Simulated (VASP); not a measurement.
Write the native input for VASP 6.6.1 that does the following.

```
Task                   : relaxation of cell and atoms
Functional             : PBE
Potentials or basis    : VASP PAW PBE potentials, release 64 (Zn)
Cutoff                 : 500 eV
k mesh                 : 17 × 17 × 17
Occupations            : fermi-dirac, width 0.1 eV
Spin                   : no spin polarisation
Dipole correction      : no
Further INCAR settings : ALGO = Normal; EDIFF = 1e-07; IBRION = 2; EDIFFG = -0.005; NSW = 60; ISIF = 3
```

The structure of Zn lies in POSCAR:

```
Zn
1.0
    0.0000000000      1.9641097993      1.9641097993
    1.9641097993      0.0000000000      1.9641097993
    1.9641097993      1.9641097993      0.0000000000
Zn
1
Direct
    0.0000000000      0.0000000000      0.0000000000
```

This isn't the form of Zn at room conditions, which is hcp.

These files were run (other wordings do the same):

INCAR

```
SYSTEM = Zn
ALGO = Normal
EDIFF = 1E-7
EDIFFG = -0.005
ENCUT = 500
GGA = PE
GGA_COMPAT = .False.
IBRION = 2
ISIF = 3
ISMEAR = -1
LASPH = .True.
LCHARG = .False.
LREAL = .False.
LWAVE = .False.
NELM = 120
NELMIN = 4
NSW = 60
PREC = Accurate
SIGMA = 0.1
```

KPOINTS

```
k-points
0
Gamma
  17 17 17
  0 0 0
```

Potentials or basis: VASP PAW PBE potentials, release 64 (Zn).

Launch:

```bash
$ cat potpaw_PBE.64/Zn/POTCAR > POTCAR
$ mpirun -np 1 vasp_std > vasp.out
```

It gave:

```yaml
Relaxed_volume: 15.24 Å³/atom
Relaxed_cell: a = 2.783 Å, b = 2.783 Å, c = 2.783 Å, α = 60.00°, β = 60.00°, γ = 60.00°
Space_group_after_relaxing_to_0.1_Å: Fm-3m (No. 225)
Energy_gained_by_relaxing: 0.1 meV/atom
Ionic_steps: 2
Pressure_after_relaxing: 0.0 GPa
Band_gap_on_the_k_mesh: zero (bands 6 and 7 overlap by 2.61 eV)
```

It took 25 s on 1 thread of Intel(R) Xeon(R) Processor (Emerald Rapids), with other jobs on the host, peak memory 0.14 GiB.
